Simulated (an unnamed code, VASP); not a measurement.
One calculation of InAs, two programs

```xyz
4
Lattice="4.3354 0.0000 0.0000 -2.1677 3.7545 0.0000 0.0000 0.0000 18.8391" Properties=species:S:1:pos:R:3 pbc="T T T"
In    0.0000    2.5030    5.1695
In    0.0000    2.5030    9.5491
As    2.1677    1.2515    4.5000
As    2.1677    1.2515    8.8795
```

Alike in both runs: task single point; functional PBE; dispersion D3(BJ); k mesh 6 × 6 × 1; occupations gaussian, width 0.05 eV; no spin polarisation.

|  | VASP | unnamed code |
| --- | --- | --- |
| version | VASP 6.6.1 | unnamed code |
| potentials or method | VASP PAW PBE potentials, release 64 (In_d, As), cutoff 400 eV | scalar-relativistic, plane waves, PAW |
| valence electrons in the cell | 36 | 56 |

```tsv
	VASP	unnamed code	unnamed code less VASP
gap on the k mesh at the Fermi level (eV)	0.08	0.09	+0.004
least direct gap on the mesh (eV)	0.21	0.21	0.000
rms of the force components (eV/Å)	0.040	0.039	-0.0018
```

VASP's potentials hold 36 valence electrons a cell and the unnamed code's 56, so a difference there can come from the potentials and not from the codes.

Cost of the runs:

|  | VASP | unnamed code |
| --- | --- | --- |
| wall time | not given | 6.8 s |
| run on | 1 core | 1 thread |
| processor | Intel Xeon Platinum 8488C (Sapphire Rapids) | Intel Xeon Platinum 8488C (Sapphire Rapids) |
| launch command | `mpirun -np 1 vasp_std > vasp.out` | `dft run input.yaml --threads 1 --pin off --max-ram 3072MiB --backend cpu --events-out ev --progress --plain --runs-dir out` |

Each run was timed once on a shared host, so it is rough. A run may also have computed things that aren't shown. The unnamed code was a development build.
